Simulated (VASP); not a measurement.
# Zr2N in VASP: further runs

Zr2N is run at these levels: PBE+D3(BJ); tasks: single point.

All numbers are computed with VASP 6.6.1; they aren't measurements. Logs are shortened: lines on timing, memory, paths and dates and some standing lists are left out, and cuts for length are marked.

### Step 1. The cell of the first run

The cell holds a slab with vacuum, 6 atoms: a = 3.217 Å, b = 3.217 Å, c = 22.491 Å, α = 90.00°, β = 90.00°, γ = 120.00°.

### Step 2. Single point, PBE+D3(BJ) (layers slid over each other)

Input file INCAR:

```
SYSTEM = Zr2N
  ALGO = Normal
  DIPOL = 0.5 0.5 0.429
  EDIFF = 1E-6
  ENCUT = 520
  GGA = PE
  GGA_COMPAT = .False.
  IDIPOL = 3
  ISIF = 2
  ISMEAR = 0
  IVDW = 12
  LASPH = .True.
  LCHARG = .True.
  LDIPOL = .True.
  LELF = .True.
  LREAL = .False.
  LVACPOTAV = .True.
  LVHAR = .True.
  LWAVE = .False.
  NBANDS = 38
  NELM = 120
  NELMDL = -8
  PREC = Accurate
  SIGMA = 0.1
```

Input file KPOINTS:

```
k-points
0
Gamma
  12 12 1
  0 0 0
```

Input file POSCAR:

```
Zr2N
1.0
    3.2174033418      0.0000000000      0.0000000000
   -1.6087016709      2.7863530283      0.0000000000
    0.0000000000      0.0000000000     22.4910054321
Zr N
4 2
Direct
    0.3333333333      0.6666666667      0.3110355710
    0.6666666667      0.3333333333      0.2000799837
    1.1666666667      0.3333333333      0.6576409168
    0.8333333333      0.6666666667      0.5466853295
    0.0000000000      0.0000000000      0.2555577773
    1.5000000000      1.0000000000      0.6021631232
```

Potentials or basis: VASP PAW PBE potentials, release 64 (Zr_sv, N).

On the command line:

```sh
$ cat potpaw_PBE.64/Zr_sv/POTCAR potpaw_PBE.64/N/POTCAR > POTCAR
$ mpirun -np 1 vasp_std > vasp.out
```

OUTCAR:

```text
SYSTEM = Zr2N
   EDIFF = 1E-6
   ENCUT = 520
   GGA = PE
   ISIF = 2
   ISMEAR = 0
   IVDW = 12
   LASPH = .True.
   LREAL = .False.
   NELM = 120
   NELMDL = -8
   PREC = Accurate
 IVDW          = 12

 ion  position               nearest neighbor table
   1  0.333  0.667  0.311-   5 2.24   5 2.24   5 2.24   2 3.11   2 3.11   2 3.11
   2  0.667  0.333  0.200-   5 2.24   5 2.24   5 2.24   1 3.11   1 3.11   1 3.11
   3  0.167  0.333  0.658-   6 2.24   6 2.24   6 2.24   4 3.11   4 3.11   4 3.11
   4  0.833  0.667  0.547-   6 2.24   6 2.24   6 2.24   3 3.11   3 3.11   3 3.11
   5  0.000  0.000  0.256-   2 2.24   2 2.24   2 2.24   1 2.24   1 2.24   1 2.24
   6  0.500  0.000  0.602-   3 2.24   3 2.24   3 2.24   4 2.24   4 2.24   4 2.24

  LATTYP: Found a hexagonal cell.
 ALAT       =     3.2174033418
 C/A-ratio  =     6.9904214805

  Lattice vectors:

 A1 = (   3.2174033418,   0.0000000000,   0.0000000000)
 A2 = (  -1.6087016709,   2.7863530283,   0.0000000000)
 A3 = (   0.0000000000,   0.0000000000,  22.4910054321)

Analysis of symmetry for initial positions (statically):
=====================================================================
 Subroutine PRICEL returns:
 Original cell was already a primitive cell.

 Routine SETGRP: Setting up the symmetry group for a
 hexagonal supercell.

 Subroutine GETGRP returns: Found  4 space group operations
 (whereof  2 operations were pure point group operations)
 out of a pool of 24 trial point group operations.

The static configuration has the point symmetry C_1h.
 The point group associated with its full space group is C_2v.

Analysis of symmetry for dynamics (positions and initial velocities):
=====================================================================
 Subroutine PRICEL returns:
 Original cell was already a primitive cell.

 Routine SETGRP: Setting up the symmetry group for a
 hexagonal supercell.

 Subroutine GETGRP returns: Found  4 space group operations
 (whereof  2 operations were pure point group operations)
 out of a pool of 24 trial point group operations.

The dynamic configuration has the point symmetry C_1h.
 The point group associated with its full space group is C_2v.

 Subroutine INISYM returns: Found  4 space group operations
 (whereof  2 operations are pure point group operations),
 and found     1 'primitive' translations

----------------------------------------------------------------------------------------

                                     Primitive cell

  volume of cell :     201.6279

  direct lattice vectors                    reciprocal lattice vectors
     3.217403342  0.000000000  0.000000000     0.310809648  0.179446034  0.000000000
    -1.608701671  2.786353028  0.000000000     0.000000000  0.358892068  0.000000000
     0.000000000  0.000000000 22.491005432     0.000000000  0.000000000  0.044462219

  length of vectors
     3.217403342  3.217403342 22.491005432     0.358892068  0.358892068  0.044462219

  position of ions in fractional coordinates (direct lattice)
     0.333333333  0.666666667  0.311035571
     0.666666667  0.333333333  0.200079984
     0.166666667  0.333333333  0.657640917
     0.833333333  0.666666667  0.546685330
     0.000000000  0.000000000  0.255557777
     0.500000000  0.000000000  0.602163123

  ion indices of the primitive-cell ions
   primitive index   ion index
                 1           1
                 2           2
                 3           3
                 4           4
                 5           5
                 6           6

----------------------------------------------------------------------------------------

 KPOINTS: k-points

Automatic generation of k-mesh.
 Grid dimensions read from file:
 generate k-points for:   12   12    1

 Generating k-lattice:

  Cartesian coordinates                     Fractional coordinates (reciprocal lattice)
     0.025900804  0.014953836  0.000000000     0.083333333  0.000000000  0.000000000
     0.000000000  0.029907672  0.000000000     0.000000000  0.083333333  0.000000000
     0.000000000  0.000000000  0.044462219     0.000000000  0.000000000  1.000000000

  Length of vectors
     0.029907672  0.029907672  0.044462219

  Shift w.r.t. Gamma in fractional coordinates (k-lattice)
     0.000000000  0.000000000  0.000000000

 Subroutine IBZKPT returns following result:
 ===========================================

 Found     43 irreducible k-points:

 Following reciprocal coordinates:
            Coordinates               Weight
  0.000000  0.000000  0.000000      1.000000
  0.083333 -0.000000  0.000000      4.000000
  0.000000  0.083333  0.000000      2.000000
  0.166667 -0.000000  0.000000      4.000000
  0.000000  0.166667  0.000000      2.000000
  0.250000 -0.000000  0.000000      4.000000
[... 16 lines left out ...]
 -0.083333  0.416667  0.000000      4.000000
 -0.416667  0.333333  0.000000      4.000000
 [... further k-points ...]
   k-points           NKPTS =     43   k-points in BZ     NKDIM =     43   number of bands    NBANDS=     38
   number of dos      NEDOS =    301   number of ions     NIONS =      6
   total plane-waves  NPLWV =  96768
   dimension x,y,z NGX =    24 NGY =   24 NGZ =  168
   dimension x,y,z NGXF=    48 NGYF=   48 NGZF=  336
   ions per type =               4   2
   NGX,Y,Z   is equivalent  to a cutoff of  12.40, 12.40, 12.42 a.u.
   NGXF,Y,Z  is equivalent  to a cutoff of  24.80, 24.80, 24.84 a.u.
 SYSTEM =  Zr2N
   PREC   = accura    normal or accurate (medium, high low for compatibility)
   ISTART =      0    job   : 0-new  1-cont  2-samecut
   ICHARG =      2    charge: 1-file 2-atom 10-const
   ISPIN  =      1    spin polarized calculation?
   LNONCOLLINEAR =      F non collinear calculations
   LSORBIT =      F    spin-orbit coupling
   LASPH  =      T    aspherical Exc in radial PAW
   ENCUT  =  520.0 eV  38.22 Ry    6.18 a.u.   5.98  5.98 41.82*2*pi/ulx,y,z
   NELM   =    120;   NELMIN=  2; NELMDL= -8     # of ELM steps
   EDIFF  = 0.1E-05   stopping-criterion for ELM
   LREAL  =      F    real-space projection
   EDIFFG = 0.1E-04   stopping-criterion for IOM
   NSW    =      0    number of steps for IOM
   IBRION =     -1    ionic relax: 0-MD 1-quasi-New 2-CG
   NFREE  =      0    steps in history (QN), initial steepest desc. (CG)
   ISIF   =      2    stress and relaxation
   ISYM   =      2    0-nonsym 1-usesym 2-fastsym
   POTIM  = 0.5000    time-step for ionic-motion
   TEBEG  =    0.0;   TEEND  =   0.0 temperature during run
   PSTRESS=    0.0 pullay stress
   NELECT =      58.0000    total number of electrons
   NUPDOWN=      -1.0000    fix difference up-down
   EMIN   =  10.00;   EMAX   =-10.00  energy-range for DOS
   EFERMI =   0.00;   METHOD = LEGACY
   ISMEAR =     0;   SIGMA  =   0.10  broadening in eV -4-tet -1-fermi 0-gaus
   EFERMI_NEDOS =   21; number of points for ismear=-14 and -15
   IALGO  =     38    algorithm
   IMIX   =      4    mixing-type and parameters
     AMIX     =   0.40;   BMIX     =  1.00
     AMIX_MAG =   1.60;   BMIX_MAG =  1.00
  volume/ion in A,a.u.               =      33.60       226.78
  Fermi-wavevector in a.u.,A,eV,Ry     =   1.080689  2.042206 15.890085  1.167888
  Thomas-Fermi vector in A             =   2.216686
   LORBIT       =      0    0 simple, 1 ext, 2 COOP (PROOUT), +10 PAW based schemes
   GGA     = PE    functional components
   LHFCALC =     F    Hartree Fock is set to
   AEXX    =    0.0000 exact exchange contribution
   IVDW    =    12    specifies the selected vdW correction
   LEPSILON=     F    determine dielectric tensor
   LRPA    =     F    only Hartree local field effects (RPA)
 non-spin polarized calculation
 Gauss-broadening in eV      SIGMA  =   0.10
  energy-cutoff  :      520.00
  volume of cell :      201.63
 maximum number of plane-waves:      5476
   NGX = 11   NGY = 11   NGZ = 83

 dipolmoment           0.000000      0.000000      0.000138 electrons x Angstroem

 number of electron      58.0000005 magnetization

 dipolmoment           0.000000      0.000000     -0.000006 electrons x Angstroem

 Free energy of the ion-electron system (eV)
  ---------------------------------------------------
  ext. energy  EPLUGINS =         0.00000000
  ---------------------------------------------------
  free energy    TOTEN  =       -53.94620920 eV

  energy without entropy =      -53.90437338  energy(sigma->0) =      -53.92529129

 E-fermi :   2.7380     XC(G=0):  -6.8725

 val. band max:        2.7370187835   @ k =   0.5000   0.3333   0.0000
 cond. band min:       2.7440652984   @ k =  -0.1667  -0.4167   0.0000
 fundamental gap:      0.0070465149
 Fermi energy:         2.7380303511

 k-point     1 :       0.0000    0.0000    0.0000
  band No.  band energies     occupation
      1     -46.4785      2.00000
      2     -46.4784      2.00000
      3     -46.3591      2.00000
      4     -46.3590      2.00000
      5     -25.1236      2.00000
      6     -25.1233      2.00000
[... 30 lines left out ...]
     37       5.0045      0.00000
     38       5.0065      0.00000

 k-point     2 :       0.0833   -0.0000    0.0000
  band No.  band energies     occupation
      1     -46.4704      2.00000
      2     -46.4703      2.00000
      3     -46.3544      2.00000
      4     -46.3543      2.00000
      5     -25.1082      2.00000
      6     -25.1079      2.00000
[... 30 lines left out ...]
     37       4.8640      0.00000
     38       4.8647      0.00000

 k-point     3 :       0.0000    0.0833    0.0000
  band No.  band energies     occupation
      1     -46.4704      2.00000
      2     -46.4703      2.00000
      3     -46.3544      2.00000
      4     -46.3543      2.00000
      5     -25.1082      2.00000
      6     -25.1079      2.00000
[... 30 lines left out ...]
     37       4.8624      0.00000
[... 781 lines left out ...]
 k-point    23 :      -0.0833    0.4167    0.0000
  band No.  band energies     occupation
      1     -46.3650      2.00000
      2     -46.3650      2.00000
      3     -46.3037      2.00000
      4     -46.3036      2.00000
      5     -25.0355      2.00000
      6     -25.0354      2.00000
[... 30 lines left out ...]
     37       5.6720      0.00000
     38       5.7742      0.00000

 k-point    24 :      -0.4167    0.3333    0.0000
  band No.  band energies     occupation
      1     -46.3651      2.00000
      2     -46.3650      2.00000
      3     -46.3037      2.00000
      4     -46.3036      2.00000
      5     -25.0351      2.00000
      6     -25.0351      2.00000
[... 30 lines left out ...]
     37       5.6829      0.00000
     38       5.7486      0.00000

 [... further k-points ...]

------------------------ aborting loop because EDIFF is reached ----------------------------------------

 Edisp (eV)   -1.75474

 E8    (eV) :    -0.8584

  FORCE on cell =-STRESS in cart. coord.  units (eV):
  Direction    XX          YY          ZZ          XY          YZ          ZX
  --------------------------------------------------------------------------------------
  -------------------------------------------------------------------------------------
  Total      -0.12002    -0.12323    -1.39585     0.00000     0.00000     0.00000
  in kB      -0.95372    -0.97921   -11.09175     0.00000     0.00000     0.00000
  external pressure =       -4.34 kB  Pullay stress =        0.00 kB

 VOLUME and BASIS-vectors are now :
 -----------------------------------------------------------------------------
  energy-cutoff  :      520.00
  volume of cell :      201.63
      direct lattice vectors                 reciprocal lattice vectors
     3.217403342  0.000000000  0.000000000     0.310809648  0.179446034  0.000000000
    -1.608701671  2.786353028  0.000000000     0.000000000  0.358892068  0.000000000
     0.000000000  0.000000000 22.491005432     0.000000000  0.000000000  0.044462219

 POSITION                                       TOTAL-FORCE (eV/Angst)
 -----------------------------------------------------------------------------------
     -0.00000      1.85757      6.99550         0.000000      0.000588      0.407560
      1.60870      0.92878      4.50000         0.000000      0.001909     -0.043809
      0.00000      0.92878     14.79101         0.000000      0.001909      0.043809
      1.60870      1.85757     12.29550         0.000000      0.000588     -0.407560
      0.00000      0.00000      5.74775        -0.000000     -0.002497     -0.054589
      1.60870      0.00000     13.54325        -0.000000     -0.002497      0.054589
 -----------------------------------------------------------------------------------
    total drift:                               -0.000000      0.000000     -0.000319

  FREE ENERGIE OF THE ION-ELECTRON SYSTEM (eV)
  ---------------------------------------------------
  free  energy   TOTEN  =       -55.7009536126 eV

  energy  without entropy=      -55.6591177912  energy(sigma->0) =      -55.68003570

 vacuum level on the upper side and lower side of the slab         7.202         7.203
```

Wall time 14 min (1 thread of Oxide Virtual Turin-like, shared host); peak memory 0.42 GiB.

What came out:

```yaml
Free_energy: -55.7010 eV
Largest_force: 0.408 eV/Å
Band_gap_on_the_k_mesh: zero (bands 29 and 30 overlap by 0.82 eV)
Dispersion_energy_per_atom: -0.292 eV
```

Forces in eV/Å, atoms in the order of the input:
```
Zr   0.000  0.001  0.408
Zr   0.000  0.002 -0.044
Zr   0.000  0.002  0.044
Zr   0.000  0.001 -0.408
N    0.000 -0.002 -0.055
N    0.000 -0.002  0.055
```

Caveat: the cell differs from its parent crystal (layers slid over each other).

### Step 3. Single point, PBE+D3(BJ)

Input file INCAR:

```
SYSTEM = Zr2N
PREC     = Accurate       ! precision mode
ENCUT    = 520            ! plane-wave cutoff, eV
EDIFF    = 1E-6           ! SCF threshold, eV
ISMEAR   = 0              ! smearing method
SIGMA    = 0.1            ! smearing width, eV
LREAL    = .FALSE.        ! projectors in reciprocal space
LASPH    = .TRUE.         ! aspherical terms in the spheres
NELM     = 120            ! most SCF steps
ALGO     = Normal         ! electronic algorithm
ISIF     = 2              ! what is computed and relaxed
LWAVE    = .FALSE.        ! write WAVECAR
LCHARG   = .FALSE.        ! write CHGCAR
LDIPOL   = .TRUE.       
IDIPOL   = 3            
DIPOL    = 0.5 0.5 0.389
GGA      = PE             ! functional
IVDW     = 12             ! dispersion correction
NBANDS   = 38             ! bands
GGA_COMPAT= .FALSE.      
NELMDL   = -8
```

Input file KPOINTS:

```
Automatic mesh
0
G
  12 12 1
  0 0 0
```

Input file POSCAR:

```
Zr2N
1.0
    3.2174033418      0.0000000000      0.0000000000
   -1.6087016709      2.7863530283      0.0000000000
    0.0000000000      0.0000000000     22.4910054321
Zr N
4 2
Direct
    0.3333333333      0.6666666667      0.3110355710
    0.6666666667      0.3333333333      0.2000799837
    1.1666666667      0.3333333333      0.5776089233
    0.8333333333      0.6666666667      0.4666533361
    0.0000000000      0.0000000000      0.2555577773
    1.5000000000      1.0000000000      0.5221311297
```

Potentials or basis: VASP PAW PBE potentials, release 64 (Zr_sv, N).

On the command line:

```sh
$ cat potpaw_PBE.64/Zr_sv/POTCAR potpaw_PBE.64/N/POTCAR > POTCAR
$ mpirun -np 1 vasp_std > vasp.out
```

It took 20 min on 1 thread of Oxide Virtual Turin-like, shared host; peak memory 0.42 GiB.

It converged, with:

```yaml
Free_energy: -57.2164 eV
Largest_force: 1.391 eV/Å
Band_gap_on_the_k_mesh: zero (bands 29 and 30 overlap by 0.50 eV)
Dispersion_energy_per_atom: -0.331 eV
```

Forces in eV/Å, atoms in the order of the input:
```
Zr   0.000 -0.018  1.391
Zr   0.000  0.043 -0.112
Zr   0.000  0.043  0.112
Zr   0.000 -0.018 -1.391
N    0.000 -0.024  0.083
N    0.000 -0.024 -0.083
```

Levels at points of the mesh, in eV from the Fermi level:
| k point | band 27 | band 28 | band 29 | band 30 | band 31 | band 32 |
| --- | --- | --- | --- | --- | --- | --- |
| (0.00, 0.00, 0.00) | -1.04 | -0.17 | -0.06 | 0.48 | 0.50 | 0.52 |
| (0.50, 0.00, 0.00) | -0.13 | -0.13 | 0.34 | 0.34 | 1.61 | 1.61 |
| (0.00, 0.50, 0.00) | -0.56 | 0.32 | 0.34 | 0.94 | 1.50 | 1.75 |

The gap in the log of VASP goes by the Fermi energy; the results here count the filled bands.